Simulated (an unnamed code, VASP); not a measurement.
NaAu7: VASP beside the unnamed code

```xyz
8
Lattice="0.0000 4.1698 4.1698 4.1698 0.0000 4.1698 4.1698 4.1698 0.0000" Properties=species:S:1:pos:R:3 pbc="T T T"
Na    0.0000    0.0000    0.0000
Au    4.1698    4.1698    4.1698
Au    2.0849    0.0000    2.0849
Au    0.0000    2.0849    2.0849
Au    4.1698    2.0849    2.0849
Au    2.0849    4.1698    2.0849
Au    2.0849    2.0849    0.0000
Au    2.0849    2.0849    4.1698
```

Alike in both runs: task relaxation of cell and atoms; functional PBE; k mesh 8 × 8 × 8; occupations fermi-dirac, width 0.15 eV; no spin polarisation.

|  | VASP | unnamed code |
| --- | --- | --- |
| version | VASP 6.6.1 | unnamed code |
| potentials or method | VASP PAW PBE potentials, release 64 (Na_pv, Au) | scalar-relativistic, plane waves, PAW |
| plane-wave cutoff (eV) | 600 | 420 |
| valence electrons in the cell | 84 | 142 |

```csv
,VASP,unnamed code,unnamed code less VASP
"gap on the k mesh at the Fermi level, each at its own relaxed structure (eV)",none,none,-
relaxed volume (Å³/atom),18.12,18.13,+0.014
relaxed length of the cell vector where the two differ most in proportion (Å),5.896,5.897,+0.0015
```

A gap of «none» marks a metal or a gap that the smearing closes. VASP's potentials hold 84 valence electrons a cell and the unnamed code's 142, so a difference there can come from the potentials and not from the codes.

Neither program's run includes spin-orbit coupling.

Run times:

- unnamed code: 51 s of wall time on 1 thread of an Intel Xeon Platinum 8488C (Sapphire Rapids), started by `dft run input.yaml --threads 1 --pin off --max-ram 2048MiB --backend cpu --events-out ev --progress --plain --runs-dir out`.

Each run was timed once on a host shared with other jobs, which can slow it. The unnamed code's time covers its whole relaxation, of 4 steps. The unnamed code was a development build.
